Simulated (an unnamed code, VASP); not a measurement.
# TiO2 in VASP and in the unnamed code

Contents of INCAR:

```
SYSTEM = TiO2
  ALGO = Normal
  EDIFF = 1E-6
  ENCUT = 520
  GGA = PS
  ISIF = 2
  ISMEAR = 0
  LASPH = .TRUE.
  LCHARG = .FALSE.
  LREAL = .FALSE.
  LWAVE = .FALSE.
  NBANDS = 33
  NELM = 100
  PREC = Accurate
  SIGMA = 0.01
```

Contents of KPOINTS:

```
k-points
0
G
  6 6 4
  0 0 0
```

File POSCAR:

```
TiO2
1.0
    2.7060340000     -2.7066550000      0.0000000000
    2.7060340000      2.7066550000      0.0000000000
   -2.6335310000      0.0000000000      4.7966370000
Ti O
2 4
Direct
    0.1341100000      0.8658900000      0.2500000000
    0.8658900000      0.1341100000      0.7500000000
    0.3312210000      0.0887550000      0.6671490000
    0.6687790000      0.9112450000      0.3328510000
    0.9093977014      0.6706262986      0.8328510000
    0.0887550000      0.3312210000      0.1671490000
```

Input for the unnamed code:

```yaml
crystal:
  lattice:
    - [2.706034, -2.706655, 0.0]
    - [2.706034, 2.706655, 0.0]
    - [-2.633531, 0.0, 4.796637]
  atoms:
    - { symbol: Ti, position: [0.13410999999999998, 0.86589, 0.25] }
    - { symbol: Ti, position: [0.86589, 0.13411000000000006, 0.75] }
    - { symbol: O, position: [0.331221, 0.08875499999999997, 0.667149] }
    - { symbol: O, position: [0.6687789999999999, 0.9112449999999999, 0.332851] }
    - { symbol: O, position: [0.9093977013971121, 0.6706262986028881, 0.832851] }
    - { symbol: O, position: [0.08875499999999999, 0.331221, 0.167149] }
basis:
  ecutwfc: 420.0
kpoints:
  mp_grid:
    grid: [6, 6, 4]
hamiltonian:
  xc: pbesol
  pseudopotentials:
    kind: paw
scf:
  convergence:
    dr2_threshold: 1.0e-09
  occupations:
    method: fixed
output:
  forces: true
```

Alike in both runs: task single point; functional PBEsol; k mesh 6 × 6 × 4; no spin polarisation.

|  | VASP | unnamed code |
| --- | --- | --- |
| version | VASP 6.6.1 | unnamed code |
| potentials or method | VASP PAW PBE potentials, release 64 (Ti_sv, O), cutoff 520 eV | plane waves, PAW |
| occupations | gaussian, width 0.01 eV | fixed |
| valence electrons in the cell | 48 | 48 |

```tsv
	VASP	unnamed code	unnamed code less VASP
rms of the force components (eV/Å)	0.109	0.119	+0.0093
```

VASP's potentials were made for PBE, not for PBEsol. Atom by atom the forces differ by 0.011 eV/Å (rms over components).
